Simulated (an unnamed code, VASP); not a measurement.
Two plane-wave programs on Be3Cd2O3

Contents of INCAR:

```
SYSTEM = Be3Cd2O3
  ALGO = Normal
  EDIFF = 1E-7
  EDIFFG = -0.01
  ENCUT = 600
  GGA = PE
  GGA_COMPAT = .FALSE.
  IBRION = 2
  ISIF = 3
  ISMEAR = 0
  LASPH = .TRUE.
  LCHARG = .FALSE.
  LREAL = .FALSE.
  LWAVE = .FALSE.
  NELM = 120
  NELMIN = 4
  NSW = 100
  PREC = Accurate
  SIGMA = 0.1
```

Contents of KPOINTS:

```
k-points
0
G
  12 12 2
  0 0 0
```

The input POSCAR:

```
Be3Cd2O3
1.0
    2.7500259105      0.0000000000      0.0000000000
   -1.3750129552      2.3815922996      0.0000000000
    0.0000000000      0.0000000000     17.4732283693
Be Cd O
3 2 3
Direct
    0.3333333333      0.6666666667      0.8463978971
    0.0000000000      0.0000000000      0.0000000000
    0.3333333333      0.6666666667      0.1536021029
    0.6666666667      0.3333333333      0.5989578509
    0.6666666667      0.3333333333      0.4010421491
    0.0000000000      0.0000000000      0.8450863881
    0.3333333333      0.6666666667      0.0000000000
    0.0000000000      0.0000000000      0.1549136119
```

Input for the unnamed code:

```yaml
crystal:
  lattice:
    - [2.7500259105, 0.0, 0.0]
    - [-1.3750129552, 2.3815922996, 0.0]
    - [0.0, 0.0, 17.4732283693]
  atoms:
    - { symbol: Be, position: [0.3333333333, 0.6666666667, 0.8463978971] }
    - { symbol: Be, position: [0.0, 0.0, 0.0] }
    - { symbol: Be, position: [0.3333333333, 0.6666666667, 0.1536021029] }
    - { symbol: Cd, position: [0.6666666667, 0.3333333333, 0.5989578509] }
    - { symbol: Cd, position: [0.6666666667, 0.3333333333, 0.4010421491] }
    - { symbol: O, position: [0.0, 0.0, 0.8450863881] }
    - { symbol: O, position: [0.3333333333, 0.6666666667, 0.0] }
    - { symbol: O, position: [0.0, 0.0, 0.1549136119] }
basis:
  ecutwfc: 420
kpoints:
  mp_grid: { grid: [12, 12, 2] }
hamiltonian:
  xc: pbe
scf:
  occupations: { method: gaussian, width: 0.1 }
output:
  forces: true
  stress: true
  eigenvalues: true
relax:
  adjacent_minimum: "off"
  f_tol: 0.01
  max_steps: 80
  cell: { stress_tol: 0.05 }
```

Alike in both runs: task relaxation of cell and atoms; functional PBE; k mesh 12 × 12 × 2; occupations gaussian, width 0.1 eV; no spin polarisation.

|  | VASP | unnamed code |
| --- | --- | --- |
| version | VASP 6.6.1 | unnamed code |
| potentials or method | VASP PAW PBE potentials, release 64 (Be, Cd, O) | scalar-relativistic, plane waves, PAW |
| plane-wave cutoff (eV) | 600 | 420 |
| valence electrons in the cell | 48 | 64 |

```tsv
	VASP	unnamed code	unnamed code less VASP
gap on the k mesh at the Fermi level, each at its own relaxed structure (eV)	none	none	-
relaxed volume (Å³/atom)	13.79	14.30	+0.511
relaxed length of the cell vector where the two differ most in proportion (Å)	16.789	17.473	+0.6842
```

A gap of «none» marks a metal or a gap that the smearing closes. VASP's potentials hold 48 valence electrons a cell and the unnamed code's 64, so a difference there can come from the potentials and not from the codes.

Run times:

- unnamed code: 30 s of wall time on 1 thread of an Intel Xeon at 2.7 GHz, started by `dft run input.yaml --threads 1 --pin off --max-ram 2560MiB --backend cpu --events-out ev --progress --plain --runs-dir out`.

Each time is that of a single run on a shared host, so it is rough. The unnamed code's time covers its whole relaxation, of 2 steps. The unnamed code was a development build.
